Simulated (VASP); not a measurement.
Set up this calculation in VASP 6.6.1, as the native input.

| Property | Result |
| --- | --- |
| Task | single point |
| Functional | LDA |
| Potentials or basis | VASP PAW LDA potentials, release 64 (Rb_sv, Sn_d) |
| Cutoff | 500 eV |
| k mesh | 2 × 2 × 2 |
| Occupations | gaussian, width 0.1 eV |
| Spin | collinear spin |
| Starting moments | [0.0, 0.0, 0.0, 0.64] μB |
| Dipole correction | no |
| Further INCAR settings | ALGO = Normal; EDIFF = 1e-06; NBANDS = 32 |

The structure of Rb3Sn lies in POSCAR:

```
Rb3Sn
1.0
    0.0000000000      4.6585840000      4.6585840000
    4.6585840000      0.0000000000      4.6585840000
    4.6585840000      4.6585840000      0.0000000000
Rb Sn
3 1
Direct
    0.2500000000      0.2500000000      0.2500000000
    0.7500000000      0.7500000000      0.7500000000
    0.5000000000      0.5000000000      0.5000000000
    0.0000000000      0.0000000000      0.0000000000
```

These files were run (other wordings do the same):

INCAR

```
ALGO = Normal
EDIFF = 1E-6
ENCUT = 500
GGA_COMPAT = False
ISIF = 2
ISMEAR = 0
ISPIN = 2
LASPH = True
LCHARG = True
LELF = True
LORBIT = 11
LREAL = False
LVHAR = True
LWAVE = False
MAGMOM = 0 0 0 0.64
NBANDS = 32
NELM = 200
PREC = Accurate
SIGMA = 0.1
```

KPOINTS

```
k-points
0
Gamma
  2 2 2
```

Potentials or basis: VASP PAW LDA potentials, release 64 (Rb_sv, Sn_d).

The run is started by

```bash
$ cat potpaw_LDA.64/Rb_sv/POTCAR potpaw_LDA.64/Sn_d/POTCAR > POTCAR
$ mpirun -np 1 vasp_std > vasp.out
```

Results of the run:

```
Pressure                                              : -1.1 GPa
Net moment                                            : 1.25 μB per cell
Site moments                                          : Rb +0.02, +0.01 (each value once); Sn +0.36 μB
Valence electrons inside the program's atomic spheres : Rb 7.29; Sn 12.17
```

Caveat: the k points lie up to 0.58 Å⁻¹ apart.

Run time: 34 s on 1 thread of Intel(R) Xeon(R) Processor (Emerald Rapids), on a shared host, peak memory 0.28 GiB.
